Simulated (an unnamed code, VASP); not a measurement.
## CrN2: VASP beside the unnamed code

Contents of INCAR:

```
PREC     = Accurate       # precision mode
ENCUT    = 520            # plane-wave cutoff, eV
EDIFF    = 1E-7           # SCF threshold, eV
ISMEAR   = -1             # smearing method
SIGMA    = 0.05           # smearing width, eV
LREAL    = F              # projectors in reciprocal space
LASPH    = T              # aspherical terms in the spheres
NELM     = 150            # most SCF steps
ALGO     = Normal         # electronic algorithm
ISIF     = 2              # what is computed and relaxed
LWAVE    = F              # write WAVECAR
LCHARG   = F              # write CHGCAR
ISPIN    = 2              # spin polarisation
MAGMOM   = 3 3 0 0 0 0    # initial moments
LORBIT   = 11             # projections on sites
LMAXMIX  = 4              # l up to which the mixer works
GGA      = PS             # functional
NBANDS   = 35             # bands
```

Contents of KPOINTS:

```
regular mesh
0
Gamma
  7 6 10
```

Contents of POSCAR:

```
CrN2
1.0
    3.9531311776      0.0000000000      0.0000000000
    0.0000000000      4.8728023106      0.0000000000
    0.0000000000      0.0000000000      2.8208080173
Cr N
2 4
Direct
    0.0000000000      0.0000000000      0.0000000000
    0.5000000000      0.5000000000      0.5000000000
    0.8661700000      0.5887750000      0.0000000000
    0.1338300000      0.4112250000      0.0000000000
    0.3661700000      0.9112250000      0.5000000000
    0.6338300000      0.0887750000      0.5000000000
```

Contents of input.yaml:

```yaml
crystal:
  lattice:
    - [3.9531311776, 0.0, 0.0]
    - [0.0, 4.8728023106, 0.0]
    - [0.0, 0.0, 2.8208080173]
  atoms:
    - { symbol: Cr, position: [0.0, 0.0, 0.0], spin: 3.0 }
    - { symbol: Cr, position: [0.5, 0.5, 0.5], spin: 3.0 }
    - { symbol: "N", position: [0.86617, 0.588775, 0.0] }
    - { symbol: "N", position: [0.13383, 0.411225, 0.0] }
    - { symbol: "N", position: [0.36617, 0.911225, 0.5] }
    - { symbol: "N", position: [0.63383, 0.088775, 0.5] }
hamiltonian:
  xc: pbesol
  pseudopotentials: { kind: paw }
magnetization:
  spin_polarized: true
kpoints:
  mp_grid: { grid: [7, 6, 10] }
scf:
  occupations: { method: fermi_dirac, width: 0.05 }
output:
  forces: true
  stress: true
  eigenvalues: true
```

Alike in both runs: task single point; functional PBEsol; k mesh 7 × 6 × 10; occupations fermi-dirac, width 0.05 eV; collinear spin.

|  | VASP | unnamed code |
| --- | --- | --- |
| version | VASP 6.6.1 | unnamed code |
| potentials or method | VASP PAW PBE potentials, release 64 (Cr_pv, N) | unnamed-code PAW |
| plane-wave cutoff (eV) | 520 | 420 |
| valence electrons in the cell | 44 | 48 |

```csv
,VASP,unnamed code,unnamed code less VASP
gap on the k mesh at the Fermi level (eV),none,none,-
pressure (GPa),-18.5,-18.8,-0.30
"traceless stress, the component that is largest in VASP (GPa)",3.54,3.79,+0.259
rms of the force components (eV/Å),0.166,0.196,+0.0300
net moment per atom (μB),0.71,0.71,0.000
size of the moment on the site where the two differ most (μB),2.25,1.94,-0.312
```

VASP's potentials were made for PBE, not for PBEsol. Site moments also hang on the region over which each program counts them. Atom by atom the forces differ by 0.031 eV/Å (rms over components). A gap of «none» marks a metal or a gap that the smearing closes. VASP's potentials hold 44 valence electrons a cell and the unnamed code's 48, so a difference there can come from the potentials and not from the codes.

Run times:

|  | VASP | unnamed code |
| --- | --- | --- |
| wall time | not given | 17 s |
| run on | 1 core | 1 thread |
| processor | AMD EPYC 7R43 (Zen 3) | Intel Xeon at 2.3 GHz |
| launch command | `mpirun -np 1 vasp_std > vasp.out` | `dft run input.yaml --threads 1 --pin off --max-ram 3584MiB --backend cpu --events-out ev --progress --plain --runs-dir out` |

Each run was timed once on a host shared with other jobs, which can slow it. A time includes anything else that the run computed. The unnamed code was a development build. These times show the scale of the cost.
